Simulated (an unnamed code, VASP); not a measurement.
# CaF2: VASP beside the unnamed code

```
CELL_PARAMETERS angstrom
0.00000 2.74934 2.74934
2.74934 0.00000 2.74934
2.74934 2.74934 0.00000
ATOMIC_POSITIONS crystal
Ca 0.00000 0.00000 0.00000
F 0.25000 0.25000 0.25000
F 0.75000 0.75000 0.75000
```

Change from the starting cell: volume scaled by 1.02, crystal datasets.

Alike in both runs: task electric field gradients; functional PBEsol; k mesh 8 × 8 × 8; occupations fermi-dirac, width 0.02 eV; no spin polarisation.

|  | VASP | unnamed code |
| --- | --- | --- |
| version | VASP 6.6.1 | unnamed code |
| potentials or method | VASP PAW PBE potentials, release 64 (Ca_sv, F), cutoff 520 eV | all-electron PAW with datasets made for the crystal, scalar-relativistic |

```tsv
	VASP	unnamed code	unnamed code less VASP
gap on the k mesh at the Fermi level (eV)	6.98	6.99	+0.013
pressure (GPa)	-3.2	-3.4	-0.20
```

VASP's potentials were made for PBE, not for PBEsol. The unnamed code ran all-electron here, and VASP with PAW potentials.

How long it took:

|  | VASP | unnamed code |
| --- | --- | --- |
| wall time | not given | 3.8 s |
| run on | 1 core | 1 thread |
| processor | AMD EPYC 9R45 (Zen 5) | Arm Neoverse V1 |
| launch command | `mpirun -np 1 vasp_std > vasp.out` | `dft run input.yaml --threads 1 --pin off --max-ram 6144MiB --backend cpu --events-out ev --progress --plain --runs-dir out` |

Each run was timed once on a host shared with other jobs, which can slow it. A time includes anything else that the run computed. The unnamed code was a development build. These times show the scale of the cost.
